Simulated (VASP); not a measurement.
# TaAl5B (Cmm2) in VASP: single point with PBE

Aim: the single point of TaAl5B with PBE.

All numbers are computed with VASP 6.6.1; they aren't measurements. Logs are shortened: lines on timing, memory, paths and dates and some standing lists are left out, and cuts for length are marked.

### 1 The cell of the first run

Symmetry: Cmm2, No. 35, orthorhombic system. Conventional cell: a = 4.948 Å, b = 9.182 Å, c = 4.956 Å, α = 90.00°, β = 90.00°, γ = 90.00°. Within 3.4 Å of Ta (site symmetry mm2) lie 2 B at 2.48 Å and 12 Al at 2.91 to 3.32 Å. Al (site symmetry m) has 1 B at 2.11 Å and 7 Al at 2.59 to 2.80 Å and 1 Ta at 2.91 Å within 3.0 Å. Within 2.9 Å of Al (site symmetry mm2) lie 2 B at 2.21 to 2.74 Å and 6 Al at 2.65 to 2.68 Å. Al (site symmetry 2) has 8 Al at 2.47 to 2.80 Å and 2 Ta at 2.94 Å and 2 B at 3.04 Å within 3.3 Å. Within 2.8 Å of B (site symmetry mm2) lie 4 Al at 2.11 to 2.74 Å and 2 Ta at 2.48 Å.

The cell was generated, and may not be a known phase.

### 2 Single point, PBE

INCAR reads:

```
ALGO     = Normal         # electronic algorithm
EDIFF    = 1E-6           # SCF threshold, eV
ENCUT    = 500            # plane-wave cutoff, eV
GGA      = PE             # functional
GGA_COMPAT= F            
ISIF     = 2              # what is computed and relaxed
ISMEAR   = 0              # smearing method
LASPH    = T              # aspherical terms in the spheres
LCHARG   = F              # write CHGCAR
LREAL    = F              # projectors in reciprocal space
LWAVE    = F              # write WAVECAR
NBANDS   = 24             # bands
NELM     = 120            # most SCF steps
PREC     = Accurate       # precision mode
SIGMA    = 0.2            # smearing width, eV
```

KPOINTS reads:

```
k-points
0
Gamma
  4 4 4
```

POSCAR reads:

```
TaAl5B
1.0
    2.4738233551     -4.5908014476      0.0000000000
    2.4738233551      4.5908014476      0.0000000000
    0.0000000000      0.0000000000      4.9555741016
Ta Al B
1 5 1
Direct
    0.0000000000      0.0000000000      1.1338283255
    0.7081721284      0.2918278716      0.9065542842
    0.2918278716      0.7081721284      0.9065542842
    0.5000000000      0.5000000000      0.5350154838
    0.0000000000      0.5000000000      0.4061122876
    0.5000000000      0.0000000000      0.4061122876
    0.5000000000      0.5000000000      1.0887781173
```

Potentials or basis: VASP PAW PBE potentials, release 64 (Ta_pv, Al, B).

The run is started by

```console
$ cat potpaw_PBE.64/Ta_pv/POTCAR potpaw_PBE.64/Al/POTCAR potpaw_PBE.64/B/POTCAR > POTCAR
$ mpirun -np 1 vasp_std > vasp.out
```

OUTCAR:

```text
EDIFF = 1E-6
   ENCUT = 500
   GGA = PE
   ISIF = 2
   ISMEAR = 0
   LASPH = T
   LREAL = F
   NELM = 120
   PREC = Accurate

 ion  position               nearest neighbor table
   1  0.000  0.000  0.134-   7 2.48   7 2.48   2 2.91   3 2.91   5 2.94   5 2.94   6 2.94   6 2.94
                             4 3.17   4 3.17   3 3.32   3 3.32   2 3.32   2 3.32
   2  0.708  0.292  0.907-   7 2.11   3 2.59   3 2.59   4 2.65   5 2.79   6 2.79   6 2.80   5 2.80
                             1 2.91   1 3.32   1 3.32
   3  0.292  0.708  0.907-   7 2.11   2 2.59   2 2.59   4 2.65   5 2.79   6 2.79   6 2.80   5 2.80
                             1 2.91   1 3.32   1 3.32
   4  0.500  0.500  0.535-   7 2.21   3 2.65   2 2.65   6 2.68   5 2.68   6 2.68   5 2.68   7 2.74
                             1 3.17   1 3.17
   5  0.000  0.500  0.406-   6 2.47   6 2.47   4 2.68   4 2.68   2 2.79   3 2.79   2 2.80   3 2.80
                             1 2.94   1 2.94
   6  0.500  0.000  0.406-   5 2.47   5 2.47   4 2.68   4 2.68   2 2.79   3 2.79   2 2.80   3 2.80
                             1 2.94   1 2.94
   7  0.500  0.500  0.089-   2 2.11   3 2.11   4 2.21   1 2.48   1 2.48   4 2.74

  LATTYP: Found a base centered orthorhombic cell.
 ALAT       =     4.9476467102
 B/A-ratio  =     1.8557515184
 C/A-ratio  =     1.0016022549

  Lattice vectors:

 A1 = (   2.4738233551,  -4.5908014476,   0.0000000000)
 A2 = (   2.4738233551,   4.5908014476,   0.0000000000)
 A3 = (   0.0000000000,   0.0000000000,   4.9555741016)

Analysis of symmetry for initial positions (statically):
=====================================================================
 Subroutine PRICEL returns:
 Original cell was already a primitive cell.

 Routine SETGRP: Setting up the symmetry group for a
 base centered orthorhombic supercell.

 Subroutine GETGRP returns: Found  4 space group operations
 (whereof  4 operations were pure point group operations)
 out of a pool of  8 trial point group operations.

The static configuration has the point symmetry C_2v.

Analysis of symmetry for dynamics (positions and initial velocities):
=====================================================================
 Subroutine PRICEL returns:
 Original cell was already a primitive cell.

 Routine SETGRP: Setting up the symmetry group for a
 base centered orthorhombic supercell.

 Subroutine GETGRP returns: Found  4 space group operations
 (whereof  4 operations were pure point group operations)
 out of a pool of  8 trial point group operations.

The dynamic configuration has the point symmetry C_2v.

 Subroutine INISYM returns: Found  4 space group operations
 (whereof  4 operations are pure point group operations),
 and found     1 'primitive' translations

----------------------------------------------------------------------------------------

                                     Primitive cell

  volume of cell :     112.5592

  direct lattice vectors                    reciprocal lattice vectors
     2.473823355 -4.590801448  0.000000000     0.202116291 -0.108913445  0.000000000
     2.473823355  4.590801448  0.000000000     0.202116291  0.108913445  0.000000000
     0.000000000  0.000000000  4.955574102     0.000000000  0.000000000  0.201792967

  length of vectors
     5.214907470  5.214907470  4.955574102     0.229593409  0.229593409  0.201792967

  position of ions in fractional coordinates (direct lattice)
     0.000000000  0.000000000  0.133828325
     0.708172128  0.291827872  0.906554284
     0.291827872  0.708172128  0.906554284
     0.500000000  0.500000000  0.535015484
     0.000000000  0.500000000  0.406112288
     0.500000000  0.000000000  0.406112288
     0.500000000  0.500000000  0.088778117

  ion indices of the primitive-cell ions
   primitive index   ion index
                 1           1
                 2           2
                 3           3
                 4           4
                 5           5
                 6           6
                 7           7

----------------------------------------------------------------------------------------

 KPOINTS: k-points

Automatic generation of k-mesh.
 Grid dimensions read from file:
 generate k-points for:    4    4    4

 Generating k-lattice:

  Cartesian coordinates                     Fractional coordinates (reciprocal lattice)
     0.050529073 -0.027228361  0.000000000     0.250000000  0.000000000  0.000000000
     0.050529073  0.027228361  0.000000000     0.000000000  0.250000000  0.000000000
     0.000000000  0.000000000  0.050448242     0.000000000  0.000000000  0.250000000

  Length of vectors
     0.057398352  0.057398352  0.050448242

  Shift w.r.t. Gamma in fractional coordinates (k-lattice)
     0.000000000  0.000000000  0.000000000

 Subroutine IBZKPT returns following result:
 ===========================================

 Found     21 irreducible k-points:

 Following reciprocal coordinates:
            Coordinates               Weight
  0.000000  0.000000  0.000000      1.000000
  0.250000  0.000000  0.000000      4.000000
  0.500000  0.000000  0.000000      2.000000
  0.250000  0.250000  0.000000      2.000000
  0.500000  0.250000  0.000000      4.000000
 -0.250000  0.250000  0.000000      2.000000
[... 13 lines left out ...]
 -0.250000  0.250000  0.500000      2.000000
  0.500000  0.500000  0.500000      1.000000
   k-points           NKPTS =     21   k-points in BZ     NKDIM =     21   number of bands    NBANDS=     24
   number of dos      NEDOS =    301   number of ions     NIONS =      7
   total plane-waves  NPLWV =  57600
   dimension x,y,z NGX =    40 NGY =   40 NGZ =   36
   dimension x,y,z NGXF=    80 NGYF=   80 NGZF=   72
   ions per type =               1   5   1
   NGX,Y,Z   is equivalent  to a cutoff of  12.75, 12.75, 12.08 a.u.
   NGXF,Y,Z  is equivalent  to a cutoff of  25.50, 25.50, 24.15 a.u.
 SYSTEM =  unknown system
   PREC   = accura    normal or accurate (medium, high low for compatibility)
   ISTART =      0    job   : 0-new  1-cont  2-samecut
   ICHARG =      2    charge: 1-file 2-atom 10-const
   ISPIN  =      1    spin polarized calculation?
   LNONCOLLINEAR =      F non collinear calculations
   LSORBIT =      F    spin-orbit coupling
   LASPH  =      T    aspherical Exc in radial PAW
   ENCUT  =  500.0 eV  36.75 Ry    6.06 a.u.   9.51  9.51  9.04*2*pi/ulx,y,z
   NELM   =    120;   NELMIN=  2; NELMDL= -5     # of ELM steps
   EDIFF  = 0.1E-05   stopping-criterion for ELM
   LREAL  =      F    real-space projection
   EDIFFG = 0.1E-04   stopping-criterion for IOM
   NSW    =      0    number of steps for IOM
   IBRION =     -1    ionic relax: 0-MD 1-quasi-New 2-CG
   NFREE  =      0    steps in history (QN), initial steepest desc. (CG)
   ISIF   =      2    stress and relaxation
   ISYM   =      2    0-nonsym 1-usesym 2-fastsym
   POTIM  = 0.5000    time-step for ionic-motion
   TEBEG  =    0.0;   TEEND  =   0.0 temperature during run
   PSTRESS=    0.0 pullay stress
   NELECT =      29.0000    total number of electrons
   NUPDOWN=      -1.0000    fix difference up-down
   EMIN   =  10.00;   EMAX   =-10.00  energy-range for DOS
   EFERMI =   0.00;   METHOD = LEGACY
   ISMEAR =     0;   SIGMA  =   0.20  broadening in eV -4-tet -1-fermi 0-gaus
   EFERMI_NEDOS =   21; number of points for ismear=-14 and -15
   IALGO  =     38    algorithm
   IMIX   =      4    mixing-type and parameters
     AMIX     =   0.40;   BMIX     =  1.00
     AMIX_MAG =   1.60;   BMIX_MAG =  1.00
  volume/ion in A,a.u.               =      16.08       108.51
  Fermi-wavevector in a.u.,A,eV,Ry     =   1.041711  1.968548 14.764513  1.085161
  Thomas-Fermi vector in A             =   2.176344
   LORBIT       =      0    0 simple, 1 ext, 2 COOP (PROOUT), +10 PAW based schemes
   GGA     = PE    functional components
   LHFCALC =     F    Hartree Fock is set to
   AEXX    =    0.0000 exact exchange contribution
   IVDW    =     0    specifies the selected vdW correction
   LEPSILON=     F    determine dielectric tensor
   LRPA    =     F    only Hartree local field effects (RPA)
 non-spin polarized calculation
 Gauss-broadening in eV      SIGMA  =   0.20
  energy-cutoff  :      500.00
  volume of cell :      112.56
 maximum number of plane-waves:      2902
 NGX is ok and might be reduce to    40

 number of electron      28.9999999 magnetization

 Free energy of the ion-electron system (eV)
  ---------------------------------------------------
  ext. energy  EPLUGINS =         0.00000000
  ---------------------------------------------------
  free energy    TOTEN  =       -35.24682259 eV

  energy without entropy =      -35.19082487  energy(sigma->0) =      -35.21882373

 E-fermi :   6.9991     XC(G=0): -10.4616

 val. band max:        6.9833891149   @ k =  -0.2500   0.2500   0.0000
 cond. band min:       7.0143439721   @ k =  -0.2500   0.2500   0.5000
 fundamental gap:      0.0309548572
 Fermi energy:         6.9991442829

 k-point     1 :       0.0000    0.0000    0.0000
  band No.  band energies     occupation
      1     -27.9137      2.00000
      2     -27.8940      2.00000
      3     -27.8798      2.00000
      4      -4.2631      2.00000
      5       0.4936      2.00000
      6       1.5219      2.00000
[... 16 lines left out ...]
     23      10.6059      0.00000
     24      10.8893      0.00000

 k-point     2 :       0.2500    0.0000    0.0000
  band No.  band energies     occupation
      1     -27.9135      2.00000
      2     -27.8943      2.00000
      3     -27.8803      2.00000
      4      -3.7979      2.00000
      5      -0.4111      2.00000
      6       1.0257      2.00000
[... 16 lines left out ...]
     23      11.2909      0.00000
     24      11.3490      0.00000

 k-point     3 :       0.5000    0.0000    0.0000
  band No.  band energies     occupation
      1     -27.9134      2.00000
      2     -27.8946      2.00000
      3     -27.8809      2.00000
      4      -2.8890      2.00000
      5      -1.7805      2.00000
      6       1.0912      2.00000
[... 16 lines left out ...]
     23      11.0767      0.00000
     24      11.3197      0.00000

 k-point     4 :       0.2500    0.2500    0.0000
  band No.  band energies     occupation
      1     -27.9134      2.00000
      2     -27.8946      2.00000
      3     -27.8809      2.00000
      4      -2.9840      2.00000
      5      -1.3843      2.00000
      6       0.0653      2.00000
[... 16 lines left out ...]
     23      11.7170      0.00000
     24      12.1570      0.00000

 k-point     5 :       0.5000    0.2500    0.0000
  band No.  band energies     occupation
      1     -27.9134      2.00000
      2     -27.8951      2.00000
      3     -27.8805      2.00000
      4      -3.0291      2.00000
      5      -1.7647      2.00000
      6       0.5152      2.00000
[... 370 lines left out ...]
 k-point    19 :       0.5000    0.2500    0.5000
  band No.  band energies     occupation
      1     -27.9145      2.00000
      2     -27.8950      2.00000
      3     -27.8804      2.00000
      4      -2.0209      2.00000
      5      -1.2878      2.00000
      6      -0.6252      2.00000
[... 16 lines left out ...]
     23      10.9615      0.00000
     24      11.5101      0.00000

 k-point    20 :      -0.2500    0.2500    0.5000
  band No.  band energies     occupation
      1     -27.9146      2.00000
      2     -27.8947      2.00000
      3     -27.8798      2.00000
      4      -2.8094      2.00000
      5      -1.9224      2.00000
      6       0.0335      2.00000
[... 16 lines left out ...]
     23      11.1063      0.00000
     24      11.9956      0.00000

 k-point    21 :       0.5000    0.5000    0.5000
  band No.  band energies     occupation
      1     -27.9145      2.00000
      2     -27.8955      2.00000
      3     -27.8800      2.00000
      4      -1.9174      2.00000
      5      -1.4501      2.00000
      6      -1.0570      2.00000
[... 16 lines left out ...]
     23      11.2659      0.00000
     24      11.4661      0.00000

------------------------ aborting loop because EDIFF is reached ----------------------------------------

  FORCE on cell =-STRESS in cart. coord.  units (eV):
  Direction    XX          YY          ZZ          XY          YZ          ZX
  --------------------------------------------------------------------------------------
  -------------------------------------------------------------------------------------
  Total        0.0927076     -0.0937925      0.3823845      0.0000000      0.0000000      0.0000000
  in kB        1.3196078     -1.3350501      5.4428924      0.0000000      0.0000000      0.0000000
  external PRESSURE =       1.8091500 kB  Pullay stress =       0.0000000 kB

 VOLUME and BASIS-vectors are now :
 -----------------------------------------------------------------------------
  energy-cutoff  :      500.00
  volume of cell :      112.56
      direct lattice vectors                 reciprocal lattice vectors
     2.473823355 -4.590801448  0.000000000     0.202116291 -0.108913445  0.000000000
     2.473823355  4.590801448  0.000000000     0.202116291  0.108913445  0.000000000
     0.000000000  0.000000000  4.955574102     0.000000000  0.000000000  0.201792967

 POSITION                                       TOTAL-FORCE (eV/Angst)
 -----------------------------------------------------------------------------------
      0.00000      0.00000      0.66320        -0.000000      0.000000      0.019639
      2.47382     -1.91135      4.49250        -0.000000      0.022307      0.017800
      2.47382      1.91135      4.49250        -0.000000     -0.022307      0.017800
      2.47382      0.00000      2.65131        -0.000000      0.000000     -0.062128
      1.23691      2.29540      2.01252         0.000000      0.000000     -0.024970
      1.23691     -2.29540      2.01252         0.000000      0.000000     -0.024970
      2.47382      0.00000      0.43995        -0.000000      0.000000      0.056828
 -----------------------------------------------------------------------------------
    total drift:                                0.000000     -0.000000      0.000564

  FREE ENERGIE OF THE ION-ELECTRON SYSTEM (eV)
  ---------------------------------------------------
  free  energy   TOTEN  =       -35.2468225874 eV

  energy  without entropy=      -35.1908248730  energy(sigma->0) =      -35.21882373
```

Wall time 59 s (1 thread of Intel Xeon 8481C, shared host); peak memory 0.25 GiB.

What came out:

- Free energy: -35.2468 eV
- Pressure: 0.2 GPa
- Largest force: 0.062 eV/Å
- Band gap on the k mesh: zero (an odd number of electrons rules out a gap without spin polarisation)

Forces in eV/Å, atoms in the order of the input:
```
Ta   0.000  0.000  0.020
Al   0.000  0.022  0.018
Al   0.000 -0.022  0.018
Al   0.000  0.000 -0.062
Al   0.000  0.000 -0.025
Al   0.000  0.000 -0.025
B    0.000  0.000  0.057
```

Caveat: the k points lie up to 0.36 Å⁻¹ apart, too coarse for converged energies and pressures of a metal; spin-orbit coupling is left out, which moves the levels of the heavy elements.

The gap in the log of VASP goes by the Fermi energy; the results here count the filled bands.